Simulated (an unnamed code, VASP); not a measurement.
**One calculation of HfPd2N4, two programs**

```
CELL_PARAMETERS angstrom
-2.72606 2.72606 2.62126
2.72606 -2.72606 2.62126
2.72606 2.72606 -2.62126
ATOMIC_POSITIONS crystal
Hf 0.00000 0.00000 0.00000
Pd 0.00000 0.50000 0.50000
Pd 0.50000 0.00000 0.50000
N 0.00248 0.99752 0.50000
N 0.50248 0.00248 0.00497
N 0.99752 0.49752 0.99503
N 0.49752 0.50248 0.50000
```

Change from the starting cell: species swapped into the BaAl2Te4 type (I422, No. 97).

Alike in both runs: functional PBE; k mesh 3 × 3 × 3; occupations gaussian, width 0.15 eV; no spin polarisation.

The unnamed code relaxed the structure, and its values are those at the end. VASP's run is a single point on that final structure, the one shown.

```csv
,VASP,unnamed code
version,VASP 6.6.1,unnamed code
potentials or method,"VASP PAW PBE potentials, release 64 (Hf_pv, Pd, N)","scalar-relativistic, plane waves, PAW"
plane-wave cutoff (eV),600,420
valence electrons in the cell,50,82
```

VASP gave:

| Property | Result |
| --- | --- |
| gap on the k mesh at the Fermi level (eV) | none |
| pressure (GPa) | -1.5 |
| rms of the force components (eV/Å) | 0.003 |

**Question.** Estimate the unnamed code's values.

**Answer.** gap on the k mesh at the Fermi level (eV): none; pressure (GPa): -0.1; rms of the force components (eV/Å): 0.002.

A gap of «none» marks a metal or a gap that the smearing closes. VASP's potentials hold 50 valence electrons a cell and the unnamed code's 82, so a difference there can come from the potentials and not from the codes.

The k mesh is coarse, so the values compare programs but aren't converged. Neither program's run includes spin-orbit coupling.

Time and hardware:

- unnamed code: 23 s of wall time on 1 thread of an Intel Xeon 6975P-C (Granite Rapids), started by `dft run input.yaml --threads 1 --pin off --max-ram 2560MiB --backend cpu --events-out ev --progress --plain --runs-dir out`.

Each run was timed once on a shared host, so it is rough. The unnamed code's time covers its whole relaxation, of 11 steps. The unnamed code was a development build. These times show the scale of the cost.
